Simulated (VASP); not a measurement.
The system is KSi2.

```
K Si
1.0
     0.00000    3.41924    3.41924
     3.41924    0.00000    3.41924
     3.41924    3.41924    0.00000
K Si
1 2
Direct
  0.00000 0.00000 0.00000
  0.75000 0.75000 0.75000
  0.50000 0.50000 0.50000
```

The cell was generated, and may not be a known phase.

* Program: VASP 6.6.1
* Task: relaxation of cell and atoms
* Functional: PBE
* Potentials or basis: VASP PAW PBE potentials, release 64 (K_sv, Si)
* Cutoff: 500 eV
* k mesh: 4 × 4 × 4
* Occupations: gaussian, width 0.1 eV
* Spin: no spin polarisation

At the start: pressure -2.1 GPa; volume 26.65 Å³/atom.

Task: How do energy, volume and symmetry change on relaxing?

Result: Over 3 steps the energy falls by 15.0 meV/atom and the volume is 24.59 Å³/atom (-7.7 %); space group F-43m (No. 216, to 0.1 Å) before and after.

Step by step:
```
step  energy change (eV)  largest force (eV/Å)  pressure (GPa)  volume (Å³)
   1              0.0000                0.0000           -2.09        79.95
   2             -0.0380                0.0000           -0.92        75.99
   3             -0.0449                0.0000           -0.04        73.77
```

Final structure:
```yaml
crystal:
  lattice:
    - [0.00000, 3.32876, 3.32876]
    - [3.32876, 0.00000, 3.32876]
    - [3.32876, 3.32876, 0.00000]
  atoms:
    - { symbol: K, position: [0.00000, 0.00000, 0.00000] }
    - { symbol: Si, position: [0.75000, 0.75000, 0.75000] }
    - { symbol: Si, position: [0.50000, 0.50000, 0.50000] }
```

Caveat: the k points lie up to 0.41 Å⁻¹ apart in the final cell, too coarse for converged energies and pressures of a metal; an odd number of electrons without spin polarisation forces a metal; a magnetic or distorted state may lie lower.

Time and hardware: the PBE cell relaxation behind this (3 atoms in its input) needed 28 s (wall time) on one MPI rank of Intel Xeon 8481C. Command: `mpirun -np 1 vasp_std > vasp.out`. The host was shared with other jobs, which can slow a run.
